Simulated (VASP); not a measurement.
Wanted: the native input for a VASP 6.6.1 run.

```
Task                   : relaxation of cell and atoms
Functional             : PBE
Potentials or basis    : VASP PAW PBE potentials, release 64 (Zn, As)
Cutoff                 : 600 eV
k mesh                 : 12 × 12 × 12
Occupations            : gaussian, width 0.1 eV
Spin                   : no spin polarisation
Dipole correction      : no
Further INCAR settings : ALGO = Fast; EDIFF = 1e-07; IBRION = 2; EDIFFG = -0.01; NSW = 100; ISIF = 3
```

The structure of Zn3As lies in POSCAR:

```
Zn3As
1.0
    4.0596580375      0.0000000000      0.0000000000
    0.0000000000      4.0596580375      0.0000000000
    0.0000000000      0.0000000000      4.0596580375
Zn As
3 1
Direct
    0.0000000000      0.5000000000      0.5000000000
    0.5000000000      0.0000000000      0.5000000000
    0.5000000000      0.5000000000      0.0000000000
    0.0000000000      0.0000000000      0.0000000000
```

These files were run (other wordings do the same):

INCAR

```
  PREC = Accurate
  ENCUT = 600
  EDIFF = 1E-7
  ISMEAR = 0
  SIGMA = 0.1
  LREAL = F
  LASPH = T
  NELM = 100
  ALGO = Fast
  ISIF = 3
  LWAVE = F
  LCHARG = F
  GGA = PE
  IBRION = 2
  NSW = 100
  EDIFFG = -0.01
```

KPOINTS

```
regular mesh
0
Gamma
  12 12 12
```

Potentials or basis: VASP PAW PBE potentials, release 64 (Zn, As).

Command:

```bash
$ cat potpaw_PBE.64/Zn/POTCAR potpaw_PBE.64/As/POTCAR > POTCAR
$ mpirun -np 1 vasp_std > vasp.out
```

Results of the run:

```
Relaxed volume                        : 16.75 Å³/atom
Relaxed cell                          : a = 4.062 Å, b = 4.062 Å, c = 4.062 Å, α = 90.00°, β = 90.00°, γ = 90.00°
Space group after relaxing (to 0.1 Å) : Pm-3m (No. 221)
Ionic steps                           : 2
Pressure after relaxing               : -0.1 GPa
Band gap on the k mesh                : zero (an odd number of electrons rules out a gap without spin polarisation)
```

It took 2.6 min on 1 thread of Intel Xeon 8481C (shared host), peak memory 0.29 GiB.
